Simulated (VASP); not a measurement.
# MoSe2 in VASP: a series of runs, part 2 of 2

VASP 6.6.1. The steps go on from the part before.

## Step 3: Single point, HSE06

This run uses another cell than the first one.

POSCAR reads:

```
MoSe2
1.0
    3.3072191148      0.0000000000      0.0000000000
   -1.6536095574      2.8641357693      0.0000000000
    0.0000000000      0.0000000000     30.4799128456
Mo Se
1 2
Direct
    0.0000000000      0.0000000000      0.2952764349
    0.3333333333      0.6666666667      0.3506143053
    0.6666666667      0.3333333333      0.2399385645
```

INCAR.step1 reads:

```
ALGO     = Normal         # electronic algorithm
DIPOL    = 0.5 0.5 0.295
EDIFF    = 1E-5           # SCF threshold, eV
ENCUT    = 400            # plane-wave cutoff, eV
GGA      = PE             # functional
GGA_COMPAT= False        
IDIPOL   = 3            
ISIF     = 2              # what is computed and relaxed
ISMEAR   = -1             # smearing method
LASPH    = True           # aspherical terms in the spheres
LDIPOL   = True         
LREAL    = False          # projectors in reciprocal space
LWAVE    = True           # write WAVECAR
NBANDS   = 20             # bands
NELM     = 120            # most SCF steps
NELMDL   = -8           
PREC     = Accurate       # precision mode
SIGMA    = 0.02           # smearing width, eV
```

INCAR.step2 reads:

```
ALGO     = Normal         # electronic algorithm
DIPOL    = 0.5 0.5 0.295
EDIFF    = 1E-6           # SCF threshold, eV
ENCUT    = 400            # plane-wave cutoff, eV
GGA      = PE             # functional
GGA_COMPAT= False        
HFSCREEN = 0.2079         # screening, 1/A
IDIPOL   = 3            
ISIF     = 2              # what is computed and relaxed
ISMEAR   = -1             # smearing method
ISTART   = 1            
LASPH    = True           # aspherical terms in the spheres
LCHARG   = True           # write CHGCAR
LDIPOL   = True         
LELF     = True           # ELF
LHFCALC  = True           # exact exchange
LREAL    = False          # projectors in reciprocal space
LVACPOTAV= True         
LVHAR    = True         
LWAVE    = False          # write WAVECAR
NBANDS   = 20             # bands
NELM     = 120            # most SCF steps
PREC     = Accurate       # precision mode
PRECFOCK = Normal       
SIGMA    = 0.02           # smearing width, eV
```

KPOINTS reads:

```
k-points
0
Gamma
  6 6 1
```

Potentials or basis: VASP PAW PBE potentials, release 64 (Mo_sv, Se).

Launch:

```sh
> cat potpaw_PBE.64/Mo_sv/POTCAR potpaw_PBE.64/Se/POTCAR > POTCAR
> cp INCAR.step1 INCAR
> mpirun -np 1 vasp_std > vasp.out
> cp INCAR.step2 INCAR
> mpirun -np 1 vasp_std > vasp.out
```

OUTCAR:

```text
EDIFF = 1E-6
   ENCUT = 400
   GGA = PE
   HFSCREEN = 0.2079
   ISIF = 2
   ISMEAR = -1
   ISTART = 1
   LASPH = True
   LHFCALC = True
   LREAL = False
   NELM = 120
   PREC = Accurate
   PRECFOCK = Normal

 ion  position               nearest neighbor table
   1  0.000  0.000  0.295-   2 2.55   3 2.55   2 2.55   3 2.55   2 2.55   3 2.55
   2  0.333  0.667  0.351-   1 2.55   1 2.55   1 2.55
   3  0.667  0.333  0.240-   1 2.55   1 2.55   1 2.55

  LATTYP: Found a hexagonal cell.
 ALAT       =     3.3072191148
 C/A-ratio  =     9.2161758225

  Lattice vectors:

 A1 = (   3.3072191148,   0.0000000000,   0.0000000000)
 A2 = (  -1.6536095574,   2.8641357693,   0.0000000000)
 A3 = (   0.0000000000,   0.0000000000,  30.4799128456)

Analysis of symmetry for initial positions (statically):
=====================================================================
 Subroutine PRICEL returns:
 Original cell was already a primitive cell.

 Routine SETGRP: Setting up the symmetry group for a
 hexagonal supercell.

 Subroutine GETGRP returns: Found 12 space group operations
 (whereof  6 operations were pure point group operations)
 out of a pool of 24 trial point group operations.

The static configuration has the point symmetry C_3v.
 The point group associated with its full space group is D_3d.

Analysis of symmetry for dynamics (positions and initial velocities):
=====================================================================
 Subroutine PRICEL returns:
 Original cell was already a primitive cell.

 Routine SETGRP: Setting up the symmetry group for a
 hexagonal supercell.

 Subroutine GETGRP returns: Found 12 space group operations
 (whereof  6 operations were pure point group operations)
[... 111 lines left out ...]
   LORBIT       =      0    0 simple, 1 ext, 2 COOP (PROOUT), +10 PAW based schemes
   GGA     = PE    functional components
   LHFCALC =     T    Hartree Fock is set to
   PRECFOCK=normal    Normal, Fast or Accurate (Low or Medium for compatibility)
   ENCUT4O =  -1.0   cutoff for four orbital integrals eV
   NKREDX  =     1    reduce k-point grid by
   NKREDY  =     1    reduce k-point grid by
   NKREDZ  =     1    reduce k-point grid by
   AEXX    =    0.2500 exact exchange contribution
   HFSCREEN=    0.2079 screening length (either q_TF or 0.3 A-1)
   HFSCREENC=   0.2079 screening length for correlation (either q_TF or 0.3 A-1)
   ENCUTFOCK=  -1.0 apply spherical cutoff to Coloumb kernel
   IVDW    =     0    specifies the selected vdW correction
   LEPSILON=     F    determine dielectric tensor
   LRPA    =     F    only Hartree local field effects (RPA)
 non-spin polarized calculation
  energy-cutoff  :      400.00
  volume of cell :      288.72
 maximum number of plane-waves:      5319
 NGX is ok and might be reduce to    24
  NGX = 18; NGY = 18; NGZ =160

 number of electron      26.0000001 magnetization

 dipolmoment           0.000000      0.000000     -0.000002 electrons x Angstroem

 Free energy of the ion-electron system (eV)
  ---------------------------------------------------
  ext. energy  EPLUGINS =         0.00000000
  ---------------------------------------------------
  free energy    TOTEN  =       -23.12027608 eV

  energy without entropy =      -23.11603035  energy(sigma->0) =      -23.11815322

 E-fermi :  -2.1484     XC(G=0):  -2.1603

 val. band max:       -3.0158291987   @ k =   0.3333   0.1667   0.0000
 cond. band min:      -2.1345227541   @ k =   0.1667   0.1667   0.0000
 fundamental gap:      0.8813064446
 Fermi energy:        -2.1483886830

 k-point     1 :       0.0000    0.0000    0.0000
  band No.  band energies     occupation
      1     -68.2903      2.00000
      2     -40.9420      2.00000
      3     -40.8543      2.00000
      4     -40.8543      2.00000
      5     -18.9953      2.00000
      6     -17.9865      2.00000
[... 150 lines left out ...]
     19       5.7563      0.00000
     20       5.7563      0.00000

------------------------ aborting loop because EDIFF is reached ----------------------------------------

  FORCE on cell =-STRESS in cart. coord.  units (eV):
  Direction    XX          YY          ZZ          XY          YZ          ZX
  --------------------------------------------------------------------------------------
  -------------------------------------------------------------------------------------
  Total       -1.6223610     -1.6223610     -0.7502415     -0.0000000      0.0000000     -0.0000000
  in kB       -9.0030112     -9.0030112     -4.1633351     -0.0000000      0.0000000     -0.0000000
  external PRESSURE =      -7.3897858 kB  Pullay stress =       0.0000000 kB

 VOLUME and BASIS-vectors are now :
 -----------------------------------------------------------------------------
  energy-cutoff  :      400.00
  volume of cell :      288.72
      direct lattice vectors                 reciprocal lattice vectors
     3.307219115  0.000000000  0.000000000     0.302368838  0.174572730  0.000000000
    -1.653609557  2.864135769  0.000000000     0.000000000  0.349145460  0.000000000
     0.000000000  0.000000000 30.479912846     0.000000000  0.000000000  0.032808493

 POSITION                                       TOTAL-FORCE (eV/Angst)
 -----------------------------------------------------------------------------------
      0.00000      0.00000      9.00000         0.000000      0.000000      0.000000
     -0.00000      1.90942     10.68669        -0.000000     -0.000000     -0.188313
      1.65361      0.95471      7.31331         0.000000      0.000000      0.188313
 -----------------------------------------------------------------------------------
    total drift:                               -0.000000     -0.000000     -0.000039

  FREE ENERGIE OF THE ION-ELECTRON SYSTEM (eV)
  ---------------------------------------------------
  free  energy   TOTEN  =       -23.1202760793 eV

  energy  without entropy=      -23.1160303550  energy(sigma->0) =      -23.11815322

 vacuum level on the upper side and lower side of the slab         2.406         2.406
```

OSZICAR.step1:

```text
N       E                     dE             d eps       ncg     rms          rms(c)
DAV:   1     0.120627410680E+03    0.12063E+03   -0.11451E+04   392   0.783E+02
DAV:   2    -0.957124186348E+01   -0.13020E+03   -0.12430E+03   392   0.181E+02
DAV:   3    -0.202098792538E+02   -0.10639E+02   -0.10558E+02   368   0.461E+01
[... 14 lines left out ...]
DAV:  18    -0.192888993254E+02   -0.57872E-04   -0.69219E-06   248   0.881E-03    0.702E-03
DAV:  19    -0.192889831242E+02   -0.83799E-04   -0.62162E-06   260   0.900E-03    0.378E-03
DAV:  20    -0.192890184138E+02   -0.35290E-04   -0.73508E-07   224   0.331E-03    0.825E-04
DAV:  21    -0.192890360270E+02   -0.17613E-04   -0.97420E-07   236   0.225E-03    0.803E-04
DAV:  22    -0.192890458687E+02   -0.98417E-05   -0.34009E-07   232   0.155E-03
   1 F= -.19289046E+02 E0= -.19286923E+02  d E =-.424590E-02
```

It took 29 min on 1 thread of Intel Xeon Platinum 8488C (Sapphire Rapids), shared host; peak memory 0.46 GiB.

What came out:

| Item | Value |
| --- | --- |
| Free energy | -23.1203 eV |
| Largest force | 0.188 eV/Å |
| Band gap on the k mesh | zero (bands 13 and 14 overlap by 0.28 eV) |

Forces in eV/Å, atoms in the order of the input:
```
Mo   0.000  0.000  0.000
Se   0.000  0.000 -0.188
Se   0.000  0.000  0.188
```

Caveat: the k points lie up to 0.37 Å⁻¹ apart; the PAW data sets were made with another functional, which shifts forces and pressure a little.
